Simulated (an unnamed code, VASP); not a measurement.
## Si2W in VASP and in the unnamed code

INCAR

```
PREC     = Accurate       # precision mode
ENCUT    = 520            # plane-wave cutoff, eV
EDIFF    = 1E-6           # SCF threshold, eV
ISMEAR   = 0              # smearing method
SIGMA    = 0.15           # smearing width, eV
LREAL    = F              # projectors in reciprocal space
LASPH    = T              # aspherical terms in the spheres
NELM     = 80             # most SCF steps
ALGO     = Normal         # electronic algorithm
ISIF     = 2              # what is computed and relaxed
LWAVE    = F              # write WAVECAR
LCHARG   = F              # write CHGCAR
NBANDS   = 18             # bands
```

Contents of KPOINTS:

```
regular mesh
0
Gamma
  20 20 20
```

Contents of POSCAR:

```
Si2W
1.0
   -1.6541608370      1.6541608370      4.0358182806
    1.6541608370     -1.6541608370      4.0358182806
    1.6541608370      1.6541608370     -4.0358182806
Si W
2 1
Direct
    0.3346644983      0.3346644983      0.0000000000
    0.6653355017      0.6653355017      0.0000000000
    0.0000000000      0.0000000000      0.0000000000
```

Input for the unnamed code:

```yaml
crystal:
  lattice:
    - [-1.654160837, 1.654160837, 4.0358182806]
    - [1.654160837, -1.654160837, 4.0358182806]
    - [1.654160837, 1.654160837, -4.0358182806]
  atoms:
    - { symbol: Si, position: [0.3346644983, 0.3346644983, 0.0] }
    - { symbol: Si, position: [0.6653355017, 0.6653355017, 0.0] }
    - { symbol: W, position: [0.0, 0.0, 0.0] }
basis:
  ecutwfc: 420
kpoints:
  mp_grid: { grid: [20, 20, 20] }
hamiltonian:
  xc: lda
  pseudopotentials: { kind: paw, paw: { folder: soft_1 } }
scf:
  occupations: { method: gaussian, width: 0.15 }
output:
  forces: true
  stress: true
  eigenvalues: true
```

Alike in both runs: task single point; functional LDA; k mesh 20 × 20 × 20; occupations gaussian, width 0.15 eV; no spin polarisation.

|  | VASP | unnamed code |
| --- | --- | --- |
| version | VASP 6.6.1 | unnamed code |
| potentials or method | VASP PAW LDA potentials, release 64 (Si, W_sv), cutoff 520 eV | scalar-relativistic, plane waves, PAW |
| valence electrons in the cell | 22 | 22 |

```tsv
	VASP	unnamed code	unnamed code less VASP
gap on the k mesh at the Fermi level (eV)	none	none	-
pressure (GPa)	-20.9	-21.4	-0.44
traceless stress, the component that is largest in VASP (GPa)	-1.70	-1.71	-0.015
rms of the force components (eV/Å)	0.126	0.131	+0.0044
```

LDA's correlation is that of Perdew and Zunger in VASP and of Perdew and Wang (1992) in the unnamed code. Atom by atom the forces differ by 0.004 eV/Å (rms over components). A gap of «none» marks a metal or a gap that the smearing closes.

Spin-orbit coupling is off throughout.

Run times:

|  | VASP | unnamed code |
| --- | --- | --- |
| wall time | not given | 24 s |
| run on | 1 core | 2 threads |
| processor | Intel Xeon 6975P-C (Granite Rapids) | Arm Neoverse N1 |
| launch command | `mpirun -np 1 vasp_std > vasp.out` | `dft run input.yaml --threads 2 --pin off --max-ram 4096MiB --backend cpu --events-out ev --progress --plain --runs-dir out` |

Each run was timed once on a shared host, so it is rough. A run may also have computed things that aren't shown. The unnamed code was a development build. These times show the scale of the cost.
